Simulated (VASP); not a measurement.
## Al4N3: single point with PBE

The system is Al4N3, a sheet with vacuum.

```xyz
7
Lattice="2.3243 -2.3243 0.0000 2.3243 2.3243 0.0000 0.0000 0.0000 35.0371" Properties=species:S:1:pos:R:3 pbc="T T T"
Al    2.3243   -1.1621    8.5379
Al    2.3243    1.1621    6.7557
Al    1.1621    0.0000   10.8188
Al    3.4864    0.0000   10.8188
N     2.3243   -1.1621    6.6165
N     1.1621    0.0000   12.6991
N     3.4864    0.0000   12.6991
```

| Property | Result |
| --- | --- |
| Program | VASP 6.6.1 |
| Task | single point |
| Functional | PBE |
| Potentials or basis | VASP PAW PBE potentials, release 64 (Al, N) |
| Cutoff | 520 eV |
| k mesh | 12 × 12 × 1 |
| Occupations | gaussian, width 0.1 eV |
| Spin | no spin polarisation |

| Quantity | Value |
| --- | --- |
| Largest force | 0.022 eV/Å |

Forces on the atoms (eV/Å):
```
Al   0.000  0.000  0.008
Al   0.000  0.000 -0.006
Al   0.000  0.000 -0.022
Al   0.000  0.000 -0.022
N    0.000  0.000  0.003
N    0.000  0.000  0.020
N    0.000  0.000  0.020
```

Levels at points of the mesh, in eV from the Fermi level:
```tsv
k point	band 11	band 12	band 13	band 14	band 15	band 16
(0.00, 0.00, 0.00)	-2.41	-0.10	0.02	2.04	2.04	2.36
(0.50, 0.00, 0.00)	-0.99	-0.86	-0.50	-0.48	-0.04	0.61
(0.50, 0.50, 0.00)	-2.79	-2.46	-1.65	-1.13	-1.13	1.99
```

It took 7.3 min on 1 thread of Intel(R) Xeon(R) 6975P-C (Granite Rapids), with other jobs on the host, peak memory 0.5 GiB.
